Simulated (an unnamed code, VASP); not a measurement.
Two plane-wave programs on Ir

```
Ir
1.0
     0.00000    2.00606    1.71899
     2.00606    0.00000    1.71899
     2.00606    2.00606    0.00000
Ir
1
Direct
  0.00000 0.00000 0.00000
```

Alike in both runs: task single point; functional LDA; k mesh 22 × 22 × 22; occupations gaussian, width 0.15 eV; no spin polarisation.

|  | VASP | unnamed code |
| --- | --- | --- |
| version | VASP 6.6.1 | unnamed code |
| potentials or method | VASP PAW LDA potentials, release 64 (Ir), cutoff 520 eV | scalar-relativistic, plane waves, PAW |
| valence electrons in the cell | 9 | 17 |

```csv
,VASP,unnamed code,unnamed code less VASP
gap on the k mesh at the Fermi level (eV),none,none,-
pressure (GPa),7.5,4.9,-2.65
"traceless stress, the component that is largest in VASP (GPa)",32.34,32.52,+0.173
```

LDA's correlation is that of Perdew and Zunger in VASP and of Perdew and Wang (1992) in the unnamed code. A gap of «none» marks a metal or a gap that the smearing closes. VASP's potentials hold 9 valence electrons a cell and the unnamed code's 17, so a difference there can come from the potentials and not from the codes.

Spin-orbit coupling is off throughout.

Time and hardware:

- unnamed code: 8.9 s of wall time on 1 thread of an Intel Xeon Platinum 8223CL (Skylake/Cascade Lake), started by `dft run input.yaml --threads 1 --pin off --max-ram 2048MiB --backend cpu --events-out ev --progress --plain --runs-dir out`.

Each time is that of a single run on a host shared with other jobs, which can slow it. A run may also have computed things that aren't shown. The unnamed code was a development build. These times show the scale of the cost.
